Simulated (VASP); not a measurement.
Input of a VASP 6.6.1 run:

File INCAR:

```
ALGO = Fast
EDIFF = 1E-6
ENCUT = 520
GGA = PE
ISIF = 2
ISMEAR = -1
LASPH = T
LCHARG = T
LELF = T
LREAL = F
LVHAR = T
LWAVE = F
NBANDS = 63
NELM = 100
PREC = Accurate
SIGMA = 0.05
```

KPOINTS

```
k-points
0
Gamma
  6 6 6
```

Contents of POSCAR:

```
Mn3Sn
1.0
    5.6700000000      0.0000000000      0.0000000000
   -2.8350000000      4.9103640395      0.0000000000
    0.0000000000      0.0000000000      4.5300000000
Sn Mn
2 6
Direct
    0.6666666667      0.3333333333      0.7500000000
    0.3333333333      0.6666666667      0.2500000000
    0.6659999999      0.8330000000      0.7500000000
    0.8330000000      0.1670000001      0.2500000000
    0.1670000001      0.3340000001      0.7500000000
    0.3340000001      0.1670000001      0.2500000000
    0.1670000001      0.8330000000      0.7500000000
    0.8330000000      0.6659999999      0.2500000000
```

Potentials or basis: VASP PAW PBE potentials, release 64 (Sn_d, Mn_pv).

Command:

```bash
$ cat potpaw_PBE.64/Sn_d/POTCAR potpaw_PBE.64/Mn_pv/POTCAR > POTCAR
$ mpirun -np 1 vasp_std > vasp.out
```

**Question.** Estimate the pressure.

**Answer.** -24.0 GPa.

**Question.** Predict the largest force.

**Answer.** 0.561 eV/Å.

**Question.** Estimate the band gap on the k mesh.

**Answer.** Zero (bands 53 and 54 overlap by 0.26 eV).

Forces in eV/Å, atoms in the order of the input:
```
Sn   0.000  0.000  0.000
Sn   0.000  0.000  0.000
Mn   0.486  0.281  0.000
Mn   0.486 -0.281  0.000
Mn   0.000 -0.561  0.000
Mn  -0.486 -0.281  0.000
Mn  -0.486  0.281  0.000
Mn   0.000  0.561  0.000
```

Caveat: the cell stands under tension; spin-orbit coupling is left out, which moves the levels of the heavy elements; the run has no spin polarisation. Spin polarisation is off, so any magnetic state and its effect on volume and gap are missing.

Timing: the PBE single point behind this (8 atoms in its input) took 5.6 min of wall time on one MPI rank of Intel Xeon Platinum 8375C (Ice Lake). The host was shared with other jobs.
